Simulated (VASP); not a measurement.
# La2VO4 (I4/mmm) in VASP: settings compared

The runs below take La2VO4 through single point, with r2SCAN, RPBE, r2SCAN+U.

All numbers are computed with VASP 6.6.1; they aren't measurements. Logs are shortened: lines on timing, memory, paths and dates and some standing lists are left out, and cuts for length are marked.

### Step 1. The cell of the first run

Symmetry: I4/mmm, No. 139, tetragonal system. The conventional cell has a = 3.971 Å, b = 3.971 Å, c = 12.994 Å, α = 90.00°, β = 90.00°, γ = 90.00°. La (site symmetry 4mm) has 9 O at 2.38 to 2.86 Å within 3.1 Å. Within 2.6 Å of V (site symmetry 4/mmm) lie 6 O at 1.99 to 2.34 Å. O (site symmetry mmm) has 2 V at 1.99 Å and 4 La at 2.67 Å and 4 O at 2.81 Å within 2.9 Å. O (site symmetry 4mm) has 1 V at 2.34 Å and 5 La at 2.38 to 2.86 Å and 4 O at 3.07 Å within 3.1 Å.

### Step 2. Single point, r2SCAN

Contents of POSCAR:

```
La2VO4
1.0
    0.0000000000      3.9710753400      0.0000000000
    3.9710753400      0.0000000000      0.0000000000
    1.9855376700      1.9855376700     -6.4970518200
La V O
2 1 4
Direct
    0.3625000000      0.3625000000      0.2750000000
    0.6375000000      0.6375000000      0.7250000000
    0.0000000000      0.0000000000      0.0000000000
    0.5000000000      0.0000000000      0.0000000000
    0.0000000000      0.5000000000      0.0000000000
    0.1797000000      0.1797000000      0.6406000000
    0.8203000000      0.8203000000      0.3594000000
```

Contents of INCAR.step1:

```
ALGO = Normal ; EDIFF = 1E-4
ENCUT = 520 ; GGA = PE
ISMEAR = -1 ; LASPH = T
LCHARG = F ; LREAL = F
LWAVE = T ; NBANDS = 38
NELECT = 57.0 ; NELM = 100
PREC = Accurate ; SIGMA = 0.1
```

Contents of INCAR.step2:

```
ALGO = Normal ; EDIFF = 1E-6
ENCUT = 520 ; ISIF = 2
ISMEAR = -1 ; ISTART = 1
LASPH = T ; LCHARG = F
LMIXTAU = T ; LREAL = F
LWAVE = F ; METAGGA = R2SCAN
NBANDS = 38 ; NELECT = 57.0
NELM = 100 ; PREC = Accurate
SIGMA = 0.1
```

Contents of KPOINTS:

```
k-points
0
Gamma
  5 5 5
```

Potentials or basis: VASP PAW PBE potentials, release 64 (La, V_sv, O).

The run is started by

```bash
$ cat potpaw_PBE.64/La/POTCAR potpaw_PBE.64/V_sv/POTCAR potpaw_PBE.64/O/POTCAR > POTCAR
$ cp INCAR.step1 INCAR
$ mpirun -np 1 vasp_std > vasp.out
$ cp INCAR.step2 INCAR
$ mpirun -np 1 vasp_std > vasp.out
```

OUTCAR:

```text
EDIFF = 1E-6
   ENCUT = 520
   ISIF = 2
   ISMEAR = -1
   ISTART = 1
   LASPH = T
   LREAL = F
   METAGGA = R2SCAN
   NELECT = 57.0
   NELM = 100
   PREC = Accurate

 ion  position               nearest neighbor table
   1  0.362  0.362  0.275-   6 2.38   5 2.67   4 2.67   4 2.67   5 2.67   2 3.57
   2  0.638  0.638  0.725-   7 2.38   5 2.67   4 2.67   4 2.67   5 2.67   1 3.57
   3  0.000  0.000  0.000-   4 1.99   5 1.99   5 1.99   4 1.99   6 2.34   7 2.34
   4  0.500  0.000  0.000-   3 1.99   3 1.99   1 2.67   2 2.67   1 2.67   2 2.67
   5  0.000  0.500  0.000-   3 1.99   3 1.99   1 2.67   2 2.67   2 2.67   1 2.67
   6  0.180  0.180  0.641-   3 2.34   1 2.38
   7  0.820  0.820  0.359-   3 2.34   2 2.38

  LATTYP: Found a body centered tetragonal cell.
 ALAT       =     3.9710753400
 C/A-ratio  =     3.2721876387

  Lattice vectors:

 A1 = (  -1.9855376700,   1.9855376700,   6.4970518200)
 A2 = (   1.9855376700,  -1.9855376700,   6.4970518200)
 A3 = (   1.9855376700,   1.9855376700,  -6.4970518200)

Analysis of symmetry for initial positions (statically):
=====================================================================
 Subroutine PRICEL returns:
 Original cell was already a primitive cell.

 Routine SETGRP: Setting up the symmetry group for a
 body centered tetragonal supercell.

 Subroutine GETGRP returns: Found 16 space group operations
 (whereof 16 operations were pure point group operations)
 out of a pool of 16 trial point group operations.

The static configuration has the point symmetry D_4h.

Analysis of symmetry for dynamics (positions and initial velocities):
=====================================================================
 Subroutine PRICEL returns:
 Original cell was already a primitive cell.

 Routine SETGRP: Setting up the symmetry group for a
 body centered tetragonal supercell.

 Subroutine GETGRP returns: Found 16 space group operations
 (whereof 16 operations were pure point group operations)
 out of a pool of 16 trial point group operations.

The dynamic configuration has the point symmetry D_4h.

 Subroutine INISYM returns: Found 16 space group operations
 (whereof 16 operations are pure point group operations),
 and found     1 'primitive' translations

----------------------------------------------------------------------------------------

                                     Primitive cell

  volume of cell :     102.4549

  direct lattice vectors                    reciprocal lattice vectors
     0.000000000  3.971075340  0.000000000     0.000000000  0.251820959  0.076957982
     3.971075340  0.000000000  0.000000000     0.251820959  0.000000000  0.076957982
     1.985537670  1.985537670 -6.497051820     0.000000000  0.000000000 -0.153915965

  length of vectors
     3.971075340  3.971075340  7.077881182     0.263317919  0.263317919  0.153915965

  position of ions in fractional coordinates (direct lattice)
     0.362500000  0.362500000  0.275000000
     0.637500000  0.637500000  0.725000000
     0.000000000  0.000000000  0.000000000
     0.500000000  0.000000000  0.000000000
     0.000000000  0.500000000  0.000000000
     0.179700000  0.179700000  0.640600000
     0.820300000  0.820300000  0.359400000

  ion indices of the primitive-cell ions
   primitive index   ion index
                 1           1
                 2           2
                 3           3
                 4           4
                 5           5
                 6           6
                 7           7

----------------------------------------------------------------------------------------

 KPOINTS: k-points

Automatic generation of k-mesh.
 Grid dimensions read from file:
 generate k-points for:    5    5    5

 Generating k-lattice:

  Cartesian coordinates                     Fractional coordinates (reciprocal lattice)
     0.000000000  0.050364192  0.015391596     0.200000000  0.000000000  0.000000000
     0.050364192  0.000000000  0.015391596     0.000000000  0.200000000  0.000000000
     0.000000000  0.000000000 -0.030783193     0.000000000  0.000000000  0.200000000

  Length of vectors
     0.052663584  0.052663584  0.030783193

  Shift w.r.t. Gamma in fractional coordinates (k-lattice)
     0.000000000  0.000000000  0.000000000

 Subroutine IBZKPT returns following result:
 ===========================================

 Found     18 irreducible k-points:

 Following reciprocal coordinates:
            Coordinates               Weight
  0.000000  0.000000  0.000000      1.000000
  0.200000  0.000000 -0.000000      8.000000
  0.400000  0.000000 -0.000000      8.000000
  0.200000  0.200000 -0.000000      8.000000
  0.400000  0.200000 -0.000000     16.000000
 -0.400000  0.200000  0.000000     16.000000
[... 10 lines left out ...]
  0.000000  0.000000  0.400000      2.000000
 -0.200000  0.000000  0.400000      4.000000
   k-points           NKPTS =     18   k-points in BZ     NKDIM =     18   number of bands    NBANDS=     38
   number of dos      NEDOS =    301   number of ions     NIONS =      7
   total plane-waves  NPLWV =  48600
   dimension x,y,z NGX =    30 NGY =   30 NGZ =   54
   dimension x,y,z NGXF=    60 NGYF=   60 NGZF=  108
   ions per type =               2   1   4
   NGX,Y,Z   is equivalent  to a cutoff of  12.56, 12.56, 12.68 a.u.
   NGXF,Y,Z  is equivalent  to a cutoff of  25.12, 25.12, 25.37 a.u.
 SYSTEM =  unknown system
   PREC   = accura    normal or accurate (medium, high low for compatibility)
   ISTART =      1    job   : 0-new  1-cont  2-samecut
   ICHARG =      0    charge: 1-file 2-atom 10-const
   ISPIN  =      1    spin polarized calculation?
   LNONCOLLINEAR =      F non collinear calculations
   LSORBIT =      F    spin-orbit coupling
   LASPH  =      T    aspherical Exc in radial PAW
   ENCUT  =  520.0 eV  38.22 Ry    6.18 a.u.   7.38  7.38 13.16*2*pi/ulx,y,z
   NELM   =    100;   NELMIN=  2; NELMDL=  0     # of ELM steps
   EDIFF  = 0.1E-05   stopping-criterion for ELM
   LREAL  =      F    real-space projection
   EDIFFG = 0.1E-04   stopping-criterion for IOM
   NSW    =      0    number of steps for IOM
   IBRION =     -1    ionic relax: 0-MD 1-quasi-New 2-CG
   NFREE  =      0    steps in history (QN), initial steepest desc. (CG)
   ISIF   =      2    stress and relaxation
   ISYM   =      2    0-nonsym 1-usesym 2-fastsym
   POTIM  = 0.5000    time-step for ionic-motion
   TEBEG  =    0.0;   TEEND  =   0.0 temperature during run
   PSTRESS=    0.0 pullay stress
   NELECT =      57.0000    total number of electrons
   NUPDOWN=      -1.0000    fix difference up-down
   EMIN   =  10.00;   EMAX   =-10.00  energy-range for DOS
   EFERMI =   0.00;   METHOD = LEGACY
   ISMEAR =    -1;   SIGMA  =   0.10  broadening in eV -4-tet -1-fermi 0-gaus
   EFERMI_NEDOS =   21; number of points for ismear=-14 and -15
   IALGO  =     38    algorithm
   IMIX   =      4    mixing-type and parameters
     AMIX     =   0.40;   BMIX     =  1.00
     AMIX_MAG =   1.60;   BMIX_MAG =  1.00
  volume/ion in A,a.u.               =      14.64        98.77
  Fermi-wavevector in a.u.,A,eV,Ry     =   1.346446  2.544414 24.666229  1.812917
  Thomas-Fermi vector in A             =   2.474277
   LORBIT       =      0    0 simple, 1 ext, 2 COOP (PROOUT), +10 PAW based schemes
   METAGGA = R2SCAN    functional components
   LHFCALC =     F    Hartree Fock is set to
   AEXX    =    0.0000 exact exchange contribution
   IVDW    =     0    specifies the selected vdW correction
   LEPSILON=     F    determine dielectric tensor
   LRPA    =     F    only Hartree local field effects (RPA)
 non-spin polarized calculation
  energy-cutoff  :      520.00
  volume of cell :      102.45
 maximum number of plane-waves:      2793
 NGX is ok and might be reduce to    30
   NGX = 15   NGY = 15   NGZ = 27

 number of electron      57.0000002 magnetization

 Free energy of the ion-electron system (eV)
  ---------------------------------------------------
  ext. energy  EPLUGINS =         0.00000000
  ---------------------------------------------------
  free energy    TOTEN  =      -136.35530175 eV

  energy without entropy =     -136.23954168  energy(sigma->0) =     -136.29742171

 E-fermi :   7.0948     XC(G=0): -11.3245

 val. band max:        7.0829595809   @ k =  -0.4000   0.0000   0.2000
 cond. band min:       7.1356181404   @ k =   0.0000   0.0000   0.4000
 fundamental gap:      0.0526585595
 Fermi energy:         7.0947889786

 k-point     1 :       0.0000    0.0000    0.0000
  band No.  band energies     occupation
      1     -61.4100      2.00000
      2     -34.0872      2.00000
      3     -34.0872      2.00000
      4     -33.9544      2.00000
      5     -24.8750      2.00000
      6     -24.7206      2.00000
[... 30 lines left out ...]
     37      11.5299      0.00000
     38      11.5970      0.00000

 k-point     2 :       0.2000    0.0000   -0.0000
  band No.  band energies     occupation
      1     -61.4098      2.00000
      2     -34.0958      2.00000
      3     -34.0869      2.00000
      4     -33.9540      2.00000
      5     -24.8478      2.00000
      6     -24.7174      2.00000
[... 30 lines left out ...]
     37      11.5258      0.00000
     38      11.5963      0.00000

 k-point     3 :       0.4000    0.0000   -0.0000
  band No.  band energies     occupation
      1     -61.4096      2.00000
      2     -34.1096      2.00000
      3     -34.0863      2.00000
      4     -33.9533      2.00000
      5     -24.7991      2.00000
      6     -24.7163      2.00000
[... 30 lines left out ...]
     37      11.5147      0.00000
[... 535 lines left out ...]
 k-point    17 :       0.0000    0.0000    0.4000
  band No.  band energies     occupation
      1     -61.4100      2.00000
      2     -34.0872      2.00000
      3     -34.0872      2.00000
      4     -33.9544      2.00000
      5     -24.8241      2.00000
      6     -24.7732      2.00000
[... 30 lines left out ...]
     37      11.5255      0.00000
     38      11.5438      0.00000

 k-point    18 :      -0.2000    0.0000    0.4000
  band No.  band energies     occupation
      1     -61.4098      2.00000
      2     -34.0958      2.00000
      3     -34.0869      2.00000
      4     -33.9540      2.00000
      5     -24.7964      2.00000
      6     -24.7701      2.00000
[... 30 lines left out ...]
     37      11.5420      0.00000
     38      11.5505      0.00000

------------------------ aborting loop because EDIFF is reached ----------------------------------------

  FORCE on cell =-STRESS in cart. coord.  units (eV):
  Direction    XX          YY          ZZ          XY          YZ          ZX
  --------------------------------------------------------------------------------------
  -------------------------------------------------------------------------------------
  Total      -31.4473008    -31.4473008    -32.5854432      0.0000000      0.0000000     -0.0000000
  in kB     -491.7692543   -491.7692543   -509.5673932      0.0000000      0.0000000     -0.0000000
  external PRESSURE =    -497.7019672 kB  Pullay stress =       0.0000000 kB

 VOLUME and BASIS-vectors are now :
 -----------------------------------------------------------------------------
  energy-cutoff  :      520.00
  volume of cell :      102.45
      direct lattice vectors                 reciprocal lattice vectors
     0.000000000  3.971075340  0.000000000     0.000000000  0.251820959  0.076957982
     3.971075340  0.000000000  0.000000000     0.251820959  0.000000000  0.076957982
     1.985537670  1.985537670 -6.497051820     0.000000000  0.000000000 -0.153915965

 POSITION                                       TOTAL-FORCE (eV/Angst)
 -----------------------------------------------------------------------------------
      1.98554      1.98554     -1.78669        -0.000000     -0.000000     -2.585062
      3.97108      3.97108     -4.71036         0.000000      0.000000      2.585062
      0.00000      0.00000      0.00000        -0.000000     -0.000000     -0.000000
      0.00000      1.98554      0.00000         0.000000      0.000000     -0.000000
      1.98554      0.00000      0.00000         0.000000      0.000000     -0.000000
      1.98554      1.98554     -4.16201         0.000000      0.000000     -2.697565
      3.97108      3.97108     -2.33504        -0.000000     -0.000000      2.697565
 -----------------------------------------------------------------------------------
    total drift:                               -0.000000     -0.000000      0.000000

  FREE ENERGIE OF THE ION-ELECTRON SYSTEM (eV)
  ---------------------------------------------------
  free  energy   TOTEN  =      -136.3553017451 eV

  energy  without entropy=     -136.2395416822  energy(sigma->0) =     -136.29742171
```

It took 23 min on 1 thread of Intel Xeon Platinum 8488C (Sapphire Rapids), shared host; peak memory 0.27 GiB.

What came out:

* Free energy: -136.3553 eV
* Largest force: 2.698 eV/Å

Forces on the atoms (eV/Å):
```
La   0.000  0.000 -2.585
La   0.000  0.000  2.585
V    0.000  0.000  0.000
O    0.000  0.000  0.000
O    0.000  0.000  0.000
O    0.000  0.000 -2.698
O    0.000  0.000  2.698
```

Levels at points of the mesh, in eV from the Fermi level:
| k point | band 26 | band 27 | band 28 | band 29 | band 30 | band 31 |
| --- | --- | --- | --- | --- | --- | --- |
| (0.00, 0.00, 0.00) | -1.32 | -1.27 | -1.27 | -0.74 | -0.26 | -0.26 |

Caveat: the cell carries a net charge on a neutralising background, which shifts energy and pressure; the cell is charged against a uniform background, so pressure and absolute levels hang on convention; the PAW data sets were made with another functional, which shifts forces and pressure a little; spin-orbit coupling is left out, which moves the levels of the heavy elements; an odd number of electrons without spin polarisation forces a metal; a magnetic or distorted state may lie lower; the run has no spin polarisation; semilocal functionals often make such compounds metallic where correlation or magnetic order opens a gap, which also shifts bond lengths.

[end of part 1 of 2]
